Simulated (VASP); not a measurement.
A run of VASP 6.6.1 is set up as follows.

INCAR

```
ALGO     = Normal         # electronic algorithm
EDIFF    = 1E-6           # SCF threshold, eV
ENCUT    = 600            # plane-wave cutoff, eV
GGA_COMPAT= F            
ISIF     = 2              # what is computed and relaxed
ISMEAR   = -1             # smearing method
LASPH    = T              # aspherical terms in the spheres
LCHARG   = F              # write CHGCAR
LREAL    = F              # projectors in reciprocal space
LWAVE    = F              # write WAVECAR
NBANDS   = 16             # bands
NELM     = 120            # most SCF steps
PREC     = Accurate       # precision mode
SIGMA    = 0.05           # smearing width, eV
```

KPOINTS

```
k-points
0
Gamma
  10 10 10
```

POSCAR

```
NbC
1.0
    0.0000000000      2.1889341392      2.1889341392
    2.1889341392      0.0000000000      2.1889341392
    2.1889341392      2.1889341392      0.0000000000
Nb C
1 1
Direct
    0.0000000000      0.0000000000      0.0000000000
    0.5000000000      0.5000000000      0.5000000000
```

Potentials or basis: VASP PAW LDA potentials, release 64 (Nb_sv, C).

Launch:

```console
$ cat potpaw_LDA.64/Nb_sv/POTCAR potpaw_LDA.64/C/POTCAR > POTCAR
$ mpirun -np 1 vasp_std > vasp.out
```

(1) What does it give for the pressure?

## Answers

(1) 11.8 GPa.

The LDA single point behind this (2 atoms in its input) took 23 s of wall time on one MPI rank of Intel Xeon 6975P-C. The host was shared, so the time is rough.
